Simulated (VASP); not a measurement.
# Cr (P6_3/mmc) in VASP: further runs

Cr is run at these levels: PBEsol, RPBE; tasks: single point, relaxation of shape and atoms at fixed volume.

Program: VASP 6.6.1. These are calculated values, not measurements. Logs are shortened: lines on timing, memory, paths and dates and some standing lists are left out, and cuts for length are marked.

**1. The cell of the first run**

The structure is hexagonal, space group P6_3/mmc (No. 194). Conventional cell: a = 2.340 Å, b = 2.340 Å, c = 4.122 Å, α = 90.00°, β = 90.00°, γ = 120.00°. Within 3.1 Å of Cr (site symmetry -6m2) lie 12 Cr at 2.34 to 2.46 Å.

This isn't the form of Cr at room conditions, which is bcc.

**2. Single point, PBEsol, collinear spin, ferromagnetic start**

File INCAR:

```
  ALGO = Normal
  EDIFF = 1E-7
  ENCUT = 520
  GGA = PS
  ISIF = 2
  ISMEAR = -1
  ISPIN = 2
  LASPH = True
  LCHARG = True
  LELF = True
  LMAXMIX = 4
  LORBIT = 11
  LREAL = False
  LVHAR = True
  LWAVE = False
  MAGMOM = 2 2
  NBANDS = 23
  NELM = 150
  PREC = Accurate
  SIGMA = 0.1
```

File KPOINTS:

```
k-points
0
Gamma
  19 19 10
```

File POSCAR:

```
Cr
1.0
    2.3397992723      0.0000000000      0.0000000000
   -1.1698996361      2.0263256096      0.0000000000
    0.0000000000      0.0000000000      4.1217586315
Cr
2
Direct
    0.3333333333      0.6666666667      0.2500000000
    0.6666666667      0.3333333333      0.7500000000
```

Potentials or basis: VASP PAW PBE potentials, release 64 (Cr_pv).

Launch:

```sh
$ cat potpaw_PBE.64/Cr_pv/POTCAR > POTCAR
$ mpirun -np 1 vasp_std > vasp.out
```

OUTCAR:

```text
EDIFF = 1E-7
   ENCUT = 520
   GGA = PS
   ISIF = 2
   ISMEAR = -1
   ISPIN = 2
   LASPH = True
   LORBIT = 11
   LREAL = False
   NELM = 150
   PREC = Accurate

 ion  position               nearest neighbor table
   1  0.333  0.667  0.250-   2 2.46   2 2.46   2 2.46   2 2.46   2 2.46   2 2.46
   2  0.667  0.333  0.750-   1 2.46   1 2.46   1 2.46   1 2.46   1 2.46   1 2.46

  LATTYP: Found a hexagonal cell.
 ALAT       =     2.3397992723
 C/A-ratio  =     1.7615864234

  Lattice vectors:

 A1 = (   2.3397992723,   0.0000000000,   0.0000000000)
 A2 = (  -1.1698996361,   2.0263256096,   0.0000000000)
 A3 = (   0.0000000000,   0.0000000000,   4.1217586315)

Analysis of symmetry for initial positions (statically):
=====================================================================
 Subroutine PRICEL returns:
 Original cell was already a primitive cell.

 Routine SETGRP: Setting up the symmetry group for a
 hexagonal supercell.

 Subroutine GETGRP returns: Found 24 space group operations
 (whereof 12 operations were pure point group operations)
 out of a pool of 24 trial point group operations.

The static configuration has the point symmetry D_3d.
 The point group associated with its full space group is D_6h.

Analysis of symmetry for dynamics (positions and initial velocities):
=====================================================================
 Subroutine PRICEL returns:
 Original cell was already a primitive cell.

 Routine SETGRP: Setting up the symmetry group for a
 hexagonal supercell.

 Subroutine GETGRP returns: Found 24 space group operations
 (whereof 12 operations were pure point group operations)
 out of a pool of 24 trial point group operations.

The dynamic configuration has the point symmetry D_3d.
 The point group associated with its full space group is D_6h.

Analysis of structural, dynamic, and magnetic symmetry:
=====================================================================
 Subroutine PRICEL returns:
 Original cell was already a primitive cell.

 Routine SETGRP: Setting up the symmetry group for a
 hexagonal supercell.

 Subroutine GETGRP returns: Found 24 space group operations
 (whereof 12 operations were pure point group operations)
 out of a pool of 24 trial point group operations.

The overall configuration has the point symmetry D_3d.
 The point group associated with its full space group is D_6h.

 Subroutine INISYM returns: Found 24 space group operations
 (whereof 12 operations are pure point group operations),
 and found     1 'primitive' translations

----------------------------------------------------------------------------------------

                                     Primitive cell

  volume of cell :      19.5421

  direct lattice vectors                    reciprocal lattice vectors
     2.339799272  0.000000000  0.000000000     0.427387089  0.246752051  0.000000000
    -1.169899636  2.026325610  0.000000000     0.000000000  0.493504102  0.000000000
     0.000000000  0.000000000  4.121758631     0.000000000  0.000000000  0.242614886

  length of vectors
     2.339799272  2.339799272  4.121758631     0.493504102  0.493504102  0.242614886

  position of ions in fractional coordinates (direct lattice)
     0.333333333  0.666666667  0.250000000
     0.666666667  0.333333333  0.750000000

  ion indices of the primitive-cell ions
   primitive index   ion index
                 1           1
                 2           2

----------------------------------------------------------------------------------------

 KPOINTS: k-points

Automatic generation of k-mesh.
 Grid dimensions read from file:
 generate k-points for:   19   19   10

 Generating k-lattice:

  Cartesian coordinates                     Fractional coordinates (reciprocal lattice)
     0.022494057  0.012986950  0.000000000     0.052631579  0.000000000  0.000000000
     0.000000000  0.025973900  0.000000000     0.000000000  0.052631579  0.000000000
     0.000000000  0.000000000  0.024261489     0.000000000  0.000000000  0.100000000

  Length of vectors
     0.025973900  0.025973900  0.024261489

  Shift w.r.t. Gamma in fractional coordinates (k-lattice)
     0.000000000  0.000000000  0.000000000

 Subroutine IBZKPT returns following result:
 ===========================================

 Found    240 irreducible k-points:

 Following reciprocal coordinates:
            Coordinates               Weight
  0.000000  0.000000  0.000000      1.000000
  0.052632  0.000000  0.000000      6.000000
  0.105263  0.000000  0.000000      6.000000
  0.157895  0.000000  0.000000      6.000000
  0.210526  0.000000  0.000000      6.000000
  0.263158  0.000000  0.000000      6.000000
[... 16 lines left out ...]
  0.263158  0.105263  0.000000     12.000000
  0.315789  0.105263  0.000000     12.000000
 [... further k-points ...]
   k-points           NKPTS =    240   k-points in BZ     NKDIM =    240   number of bands    NBANDS=     23
   number of dos      NEDOS =    301   number of ions     NIONS =      2
   total plane-waves  NPLWV =  10368
   dimension x,y,z NGX =    18 NGY =   18 NGZ =   32
   dimension x,y,z NGXF=    36 NGYF=   36 NGZF=   64
   ions per type =               2
   NGX,Y,Z   is equivalent  to a cutoff of  12.79, 12.79, 12.91 a.u.
   NGXF,Y,Z  is equivalent  to a cutoff of  25.58, 25.58, 25.81 a.u.
 SYSTEM =  unknown system
   PREC   = accura    normal or accurate (medium, high low for compatibility)
   ISTART =      0    job   : 0-new  1-cont  2-samecut
   ICHARG =      2    charge: 1-file 2-atom 10-const
   ISPIN  =      2    spin polarized calculation?
   LNONCOLLINEAR =      F non collinear calculations
   LSORBIT =      F    spin-orbit coupling
   LASPH  =      T    aspherical Exc in radial PAW
   ENCUT  =  520.0 eV  38.22 Ry    6.18 a.u.   4.35  4.35  7.66*2*pi/ulx,y,z
   NELM   =    150;   NELMIN=  2; NELMDL= -5     # of ELM steps
   EDIFF  = 0.1E-06   stopping-criterion for ELM
   LREAL  =      F    real-space projection
   EDIFFG = 0.1E-05   stopping-criterion for IOM
   NSW    =      0    number of steps for IOM
   IBRION =     -1    ionic relax: 0-MD 1-quasi-New 2-CG
   NFREE  =      0    steps in history (QN), initial steepest desc. (CG)
   ISIF   =      2    stress and relaxation
   ISYM   =      2    0-nonsym 1-usesym 2-fastsym
   POTIM  = 0.5000    time-step for ionic-motion
   TEBEG  =    0.0;   TEEND  =   0.0 temperature during run
   PSTRESS=    0.0 pullay stress
   NELECT =      24.0000    total number of electrons
   NUPDOWN=      -1.0000    fix difference up-down
   EMIN   =  10.00;   EMAX   =-10.00  energy-range for DOS
   EFERMI =   0.00;   METHOD = LEGACY
   ISMEAR =    -1;   SIGMA  =   0.10  broadening in eV -4-tet -1-fermi 0-gaus
   EFERMI_NEDOS =   21; number of points for ismear=-14 and -15
   IALGO  =     38    algorithm
   IMIX   =      4    mixing-type and parameters
     AMIX     =   0.40;   BMIX     =  1.00
     AMIX_MAG =   1.60;   BMIX_MAG =  1.00
  volume/ion in A,a.u.               =       9.77        65.94
  Fermi-wavevector in a.u.,A,eV,Ry     =   1.753161  3.312994 41.818502  3.073573
  Thomas-Fermi vector in A             =   2.823350
   LORBIT       =     11    0 simple, 1 ext, 2 COOP (PROOUT), +10 PAW based schemes
   GGA     = PS    functional components
   LHFCALC =     F    Hartree Fock is set to
   AEXX    =    0.0000 exact exchange contribution
   IVDW    =     0    specifies the selected vdW correction
   LEPSILON=     F    determine dielectric tensor
   LRPA    =     F    only Hartree local field effects (RPA)
 spin polarized calculation
  energy-cutoff  :      520.00
  volume of cell :       19.54
 maximum number of plane-waves:       549
 NGX is ok and might be reduce to    18

 number of electron      23.9999971 magnetization      -0.0002330

 number of electron      23.9999971 magnetization       0.0000075

 Free energy of the ion-electron system (eV)
  ---------------------------------------------------
  ext. energy  EPLUGINS =         0.00000000
  ---------------------------------------------------
  free energy    TOTEN  =       -19.16291826 eV

  energy without entropy =      -19.07354696  energy(sigma->0) =      -19.11823261

 E-fermi :  13.1864     XC(G=0): -14.8212

 val. band max:       13.1840452341   @ k =   0.3158   0.0000   0.5000
 cond. band min:      13.1940943280   @ k =   0.1053   0.0000   0.3000
 fundamental gap:      0.0100490939
 Fermi energy:        13.1863668176

 spin component 1

 k-point     1 :       0.0000    0.0000    0.0000
  band No.  band energies     occupation
      1     -30.2232      1.00000
      2     -28.8859      1.00000
      3     -28.7565      1.00000
      4     -28.7565      1.00000
      5     -28.6291      1.00000
      6     -28.6291      1.00000
[... 15 lines left out ...]
     22      34.4817      0.00000
     23      35.1236      0.00000
[... 575 lines left out ...]
      1     -29.9992      1.00000
      2     -29.8364      1.00000
      3     -29.6555      1.00000
      4     -29.1628      1.00000
      5     -29.0361      1.00000
      6     -28.9521      1.00000
[... 15 lines left out ...]
     22      27.3114      0.00000
     23      31.0103      0.00000

 [... further k-points ...]

 spin component 2

 k-point     1 :       0.0000    0.0000    0.0000
  band No.  band energies     occupation
      1     -30.2232      1.00000
      2     -28.8859      1.00000
      3     -28.7565      1.00000
      4     -28.7565      1.00000
      5     -28.6291      1.00000
      6     -28.6291      1.00000
[... 15 lines left out ...]
     22      34.4817      0.00000
     23      35.1236      0.00000
[... 575 lines left out ...]
      1     -29.9992      1.00000
      2     -29.8364      1.00000
      3     -29.6555      1.00000
      4     -29.1628      1.00000
      5     -29.0361      1.00000
      6     -28.9521      1.00000
[... 15 lines left out ...]
     22      27.3114      0.00000
     23      31.0103      0.00000

 [... further k-points ...]

------------------------ aborting loop because EDIFF is reached ----------------------------------------

  FORCE on cell =-STRESS in cart. coord.  units (eV):
  Direction    XX          YY          ZZ          XY          YZ          ZX
  --------------------------------------------------------------------------------------
  -------------------------------------------------------------------------------------
  Total        7.0123080      7.0123080      6.9908626      0.0000000      0.0000000      0.0000000
  in kB      574.9117349    574.9117349    573.1535129      0.0000000      0.0000000      0.0000000
  external PRESSURE =     574.3256609 kB  Pullay stress =       0.0000000 kB

 VOLUME and BASIS-vectors are now :
 -----------------------------------------------------------------------------
  energy-cutoff  :      520.00
  volume of cell :       19.54
      direct lattice vectors                 reciprocal lattice vectors
     2.339799272  0.000000000  0.000000000     0.427387089  0.246752051  0.000000000
    -1.169899636  2.026325610  0.000000000     0.000000000  0.493504102  0.000000000
     0.000000000  0.000000000  4.121758631     0.000000000  0.000000000  0.242614886

 POSITION                                       TOTAL-FORCE (eV/Angst)
 -----------------------------------------------------------------------------------
     -0.00000      1.35088      1.03044         0.000000     -0.000000      0.000000
      1.16990      0.67544      3.09132        -0.000000      0.000000      0.000000
 -----------------------------------------------------------------------------------
    total drift:                               -0.000000      0.000000     -0.000000

  FREE ENERGIE OF THE ION-ELECTRON SYSTEM (eV)
  ---------------------------------------------------
  free  energy   TOTEN  =       -19.1629182619 eV

  energy  without entropy=      -19.0735469642  energy(sigma->0) =      -19.11823261

 total charge

# of ion       s       p       d       tot
------------------------------------------
    1        0.504   6.497   4.503  11.504
    2        0.504   6.497   4.503  11.504
--------------------------------------------------
tot          1.008  12.993   9.006  23.008

 magnetization (x)

# of ion       s       p       d       tot
------------------------------------------
    1        0.000   0.000   0.000   0.000
    2        0.000   0.000   0.000   0.000
--------------------------------------------------
tot          0.000   0.000   0.000   0.000
```

Wall time 2.4 min (1 thread of Oxide Virtual Turin-like, shared host); peak memory 0.22 GiB.

Results:

```yaml
Free_energy: -19.1629 eV
Pressure: 57.4 GPa
Band_gap_on_the_k_mesh: zero (filled and empty bands overlap)
Net_moment: 0.00 μB per cell
Valence_electrons_inside_the_program's_atomic_spheres: Cr 11.50
```

Caveat: the cell stands under pressure; an empty level that is flat over the whole mesh can mark a ghost state of the potentials, or a narrow d or f band; the moments typed at the start vanished in this run; the PAW data sets were made with another functional, which shifts forces and pressure a little.

**3. Single point, PBEsol, collinear spin, ferromagnetic start (9.77 Å³/atom)**

File INCAR:

```
SYSTEM = Cr
PREC = Accurate
ENCUT = 520
EDIFF = 1E-7
ISMEAR = -1
SIGMA = 0.1
LREAL = .FALSE.
LASPH = .TRUE.
NELM = 150
ALGO = Normal
ISIF = 2
LWAVE = .FALSE.
LCHARG = .TRUE.
ISPIN = 2
MAGMOM = 2 2
LORBIT = 11
LMAXMIX = 4
GGA = PS
LELF = .TRUE.
LVHAR = .TRUE.
NBANDS = 23
```

File KPOINTS:

```
Automatic mesh
0
G
  19 19 10
  0 0 0
```

POSCAR is that of step 2.

Potentials or basis: VASP PAW PBE potentials, release 64 (Cr_pv).

Launch:

```sh
$ cat potpaw_PBE.64/Cr_pv/POTCAR > POTCAR
$ mpirun -np 1 vasp_std > vasp.out
```

Run time: 3 min. Hardware: 1 thread of Oxide Virtual Turin-like, shared host; peak memory 0.22 GiB.

The run converged. Its results:

- Free energy: -19.1629 eV
- Pressure: 57.4 GPa
- Band gap on the k mesh: zero (filled and empty bands overlap)
- Net moment: 0.00 μB per cell
- Valence electrons inside the program's atomic spheres: Cr 11.50

Stress tensor (GPa, compression positive):
```
57.49  0.00  0.00
 0.00 57.49  0.00
 0.00  0.00 57.32
```

Levels at points of the mesh, in eV from the Fermi level:
Spin up:
```
           k point  band 10  band 11  band 12  band 13  band 14  band 15
(0.00, 0.00, 0.00)    -0.56    -0.56    -0.08    -0.08     0.31     1.25
(0.00, 0.00, 0.50)    -1.93    -0.53    -0.53    -0.53    -0.53     2.31
```
Spin down:
```
           k point  band 9  band 10  band 11  band 12  band 13  band 14  band 15  band 16
(0.00, 0.00, 0.00)   -1.47    -0.56    -0.56    -0.08    -0.08     0.31     1.25     1.25
(0.00, 0.00, 0.50)   -1.93    -1.93    -0.53    -0.53    -0.53    -0.53     2.31     2.31
```

Caveat: the cell stands under pressure; an empty level that is flat over the whole mesh can mark a ghost state of the potentials, or a narrow d or f band; the moments typed at the start vanished in this run; the PAW data sets were made with another functional, which shifts forces and pressure a little.

**4. Relaxation of shape and atoms at fixed volume, PBEsol, collinear spin, ferromagnetic start**

This run uses another cell than the first one, of 4.60 Å³/atom.

File INCAR:

```
SYSTEM = Cr
PREC = Accurate
ENCUT = 500
EDIFF = 1E-7
ISMEAR = -1
SIGMA = 0.1
LREAL = .FALSE.
LASPH = .TRUE.
NELM = 200
ALGO = Normal
ISIF = 4
LWAVE = .FALSE.
LCHARG = .FALSE.
ISPIN = 2
MAGMOM = 2 2
LORBIT = 11
LMAXMIX = 4
GGA = PS
IBRION = 2
NSW = 50
EDIFFG = -0.005
GGA_COMPAT = .FALSE.
NELMIN = 4
```

File KPOINTS:

```
regular mesh
0
G
  19 19 10
  0 0 0
```

File POSCAR:

```
Cr
1.0
    1.8129017496      0.0000000000      0.0000000000
   -0.9064508748      1.5700189698      0.0000000000
    0.0000000000      0.0000000000      3.2309652614
Cr
2
Direct
    0.3333333333      0.6666666667      0.2500000000
    0.6666666667      0.3333333333      0.7500000000
```

Launch:

```sh
$ cat potpaw_PBE.64/Cr_pv/POTCAR > POTCAR
$ mpirun -np 1 vasp_std > vasp.out
```

Wall time 9.7 min (1 thread of Oxide Virtual Turin-like, shared host); peak memory 0.15 GiB.

The run converged, but its numbers aren't listed here, since they failed a check.

Caveat: atoms lie so close that the PAW spheres overlap strongly, which falsifies energies and pressures; the moments typed at the start vanished in this run; the PAW data sets were made with another functional, which shifts forces and pressure a little.

**5. Single point, RPBE, collinear spin, ferromagnetic start**

This run uses another cell than the first one, of 6.32 Å³/atom.

File INCAR:

```
PREC = Accurate
ENCUT = 500
EDIFF = 1E-6
ISMEAR = -1
SIGMA = 0.1
LREAL = F
LASPH = T
NELM = 200
ALGO = Normal
ISIF = 2
LWAVE = F
LCHARG = F
ISPIN = 2
MAGMOM = 2 2
LORBIT = 11
LMAXMIX = 4
GGA = RP
NBANDS = 23
GGA_COMPAT = F
```

File KPOINTS:

```
Automatic mesh
0
Gamma
  28 28 15
```

File POSCAR:

```
Cr
1.0
    2.0981147834      0.0000000000      0.0000000000
   -1.0490573917      1.8170207025      0.0000000000
    0.0000000000      0.0000000000      3.3168439185
Cr
2
Direct
    0.3333333333      0.6666666667      0.2500000000
    0.6666666667      0.3333333333      0.7500000000
```

Launch:

```sh
$ cat potpaw_PBE.64/Cr_pv/POTCAR > POTCAR
$ mpirun -np 1 vasp_std > vasp.out
```

Run time: 6.1 min. Hardware: 1 thread of Oxide Virtual Turin-like, shared host; peak memory 0.29 GiB.

It converged, with:

| Quantity | Value |
| --- | --- |
| Free energy | -5.9510 eV |
| Pressure | 526.1 GPa |
| Band gap on the k mesh | zero (filled and empty bands overlap) |
| Net moment | 0.00 μB per cell |

Stress tensor (GPa, compression positive):
```
525.04   0.00   0.00
  0.00 525.04   0.00
  0.00   0.00 528.28
```

Levels at points of the mesh, in eV from the Fermi level:
Spin up:
```
           k point  band 8  band 9  band 10  band 11  band 12  band 13  band 14  band 15  band 16  band 17
(0.00, 0.00, 0.00)   -7.72   -1.79    -1.79    -1.27    -0.41    -0.41     0.55     0.55     4.59     4.59
(0.50, 0.00, 0.00)   -7.42   -5.78    -2.47    -0.41     0.34     0.55     5.13     5.78     5.91     8.40
```
Spin down:
```tsv
k point	band 10	band 11	band 12	band 13	band 14	band 15
(0.00, 0.00, 0.00)	-1.79	-1.27	-0.41	-0.41	0.55	0.55
(0.50, 0.00, 0.00)	-2.47	-0.41	0.34	0.55	5.13	5.78
```

Caveat: the cell stands under pressure; an empty level that is flat over the whole mesh can mark a ghost state of the potentials, or a narrow d or f band; the moments typed at the start vanished in this run; the PAW data sets were made with another functional, which shifts forces and pressure a little.

The gap in the log of VASP goes by the Fermi energy; the results here count the filled bands.